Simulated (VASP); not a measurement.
Crystal: HfH5.

```
CELL_PARAMETERS angstrom
3.83721 0.00000 0.00000
-1.91860 3.32312 0.00000
0.00000 0.00000 3.01015
ATOMIC_POSITIONS crystal
Hf 0.00000 0.00000 0.50000
H 0.50000 0.00000 0.00000
H 0.00000 0.50000 0.00000
H 0.50000 0.50000 0.00000
H 0.33333 0.66667 0.00000
H 0.66667 0.33333 0.00000
```

The cell was generated, and may not be a known phase.

| Item | Value |
| --- | --- |
| Program | VASP 6.6.1 |
| Task | relaxation of cell and atoms |
| Functional | PBE |
| Potentials or basis | VASP PAW PBE potentials, release 64 (Hf_pv, H) |
| Cutoff | 600 eV |
| k mesh | 6 × 6 × 6 |
| Occupations | gaussian, width 0.1 eV |
| Spin | no spin polarisation |

At the start: pressure -1.7 GPa; volume 6.40 Å³/atom.

Task: How do energy, volume and symmetry change on relaxing?

Result: Over 5 steps the energy falls by 4.4 meV/atom and the volume is 6.28 Å³/atom (-1.8 %); space group P6/mmm (No. 191, to 0.1 Å) before and after.

Step by step:
```
step  energy change (eV)  largest force (eV/Å)  pressure (GPa)  volume (Å³)
   1              0.0000                0.0000           -1.67        38.38
   2             -0.0165                0.0000           -0.66        38.01
   3             -0.0252                0.0000            0.79        37.53
   4             -0.0252                0.0000            0.84        37.51
   5             -0.0262                0.0000            0.36        37.71
```

Final structure:
```cif
data_structure
_symmetry_space_group_name_H-M 'P 1'
_symmetry_Int_Tables_number 1
_cell_length_a 3.8612
_cell_length_b 3.8612
_cell_length_c 2.9206
_cell_angle_alpha 90.000
_cell_angle_beta 90.000
_cell_angle_gamma 120.000
_cell_volume 37.71
loop_
_atom_site_label
_atom_site_type_symbol
_atom_site_fract_x
_atom_site_fract_y
_atom_site_fract_z
_atom_site_occupancy
Hf1 Hf 0.00000 0.00000 0.50000 1
H1 H 0.50000 0.00000 0.00000 1
H2 H 0.00000 0.50000 0.00000 1
H3 H 0.50000 0.50000 0.00000 1
H4 H 0.33333 0.66667 0.00000 1
H5 H 0.66667 0.33333 0.00000 1
```

Caveat: an odd number of electrons without spin polarisation forces a metal; a magnetic or distorted state may lie lower.

Timing: the PBE cell relaxation behind this (6 atoms in its input) needed 38 s of wall time on one MPI rank of Intel Xeon (Emerald Rapids). Command: `mpirun -np 1 vasp_std > vasp.out`. The host was shared with other jobs.
